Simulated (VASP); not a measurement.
I, 4 atoms in the cell. The structure is orthorhombic, space group Cmce (No. 64). Conventional cell: a = 7.270 Å, b = 4.790 Å, c = 9.793 Å, α = 90.00°, β = 90.00°, γ = 90.00°. Within 3.6 Å of I (site symmetry m) lie 3 I at 2.68 to 3.56 Å. 

| Property | Result |
| --- | --- |
| Program | VASP 6.6.1 |
| Task | single point |
| Functional | PBE |
| Potentials or basis | VASP PAW PBE potentials, release 64 (I) |
| Cutoff | 520 eV |
| k mesh | 7 × 7 × 3 |
| Occupations | gaussian, width 0.013 eV |
| Spin | no spin polarisation |
| Dipole correction | no |
| Further INCAR settings | ALGO = Normal; EDIFF = 1e-06; NBANDS = 22 |

Potentials or basis: VASP PAW PBE potentials, release 64 (I).

Launch:

```console
$ cat potpaw_PBE.64/I/POTCAR > POTCAR
$ mpirun -np 1 vasp_std > vasp.out
```

Hardware: 1 thread of Intel(R) Xeon(R) 6975P-C (Granite Rapids), with other jobs on the host.

Task: Estimate the wall time of this run.

Result: It took 35 s on 1 thread of Intel(R) Xeon(R) 6975P-C (Granite Rapids), on a shared host, peak memory 0.29 GiB. Counts: scf iterations 13, k points 32.
